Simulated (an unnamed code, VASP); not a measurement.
Ga: VASP beside the unnamed code

```
CELL_PARAMETERS angstrom
2.98565 0.00000 0.00000
-1.49283 2.58565 0.00000
0.00000 0.00000 4.94564
ATOMIC_POSITIONS crystal
Ga 0.66667 0.33333 0.25006
Ga 0.33333 0.66667 0.74994
```

Alike in both runs: functional PBE; k mesh 24 × 24 × 12; occupations gaussian, width 0.1 eV; no spin polarisation.

The unnamed code relaxed the structure, and its values are those at the end. VASP's run is a single point on that final structure, the one shown.

|  | VASP | unnamed code |
| --- | --- | --- |
| version | VASP 6.6.1 | unnamed code |
| potentials or method | VASP PAW PBE potentials, release 64 (Ga_d) | scalar-relativistic, plane waves, PAW |
| plane-wave cutoff (eV) | 520 | 420 |
| valence electrons in the cell | 26 | 26 |

|  | VASP | unnamed code | unnamed code less VASP |
| --- | --- | --- | --- |
| gap on the k mesh at the Fermi level (eV) | none | none | - |
| pressure (GPa) | 0.0 | 0.0 | -0.06 |

A gap of «none» marks a metal or a gap that the smearing closes.

Run times:

|  | VASP | unnamed code |
| --- | --- | --- |
| wall time | not given | 114 s |
| run on | 1 core | 1 thread |
| processor | Intel Xeon Platinum 8488C (Sapphire Rapids) | Arm Neoverse V2 |
| launch command | `mpirun -np 1 vasp_std > vasp.out` | `dft run input.yaml --threads 1 --pin off --max-ram 2560MiB --backend cpu --events-out ev --progress --plain --runs-dir out` |

Each run was timed once on a shared host, so it is rough. The unnamed code's time covers its whole relaxation, of 6 steps. The unnamed code was a development build. These times show the scale of the cost.
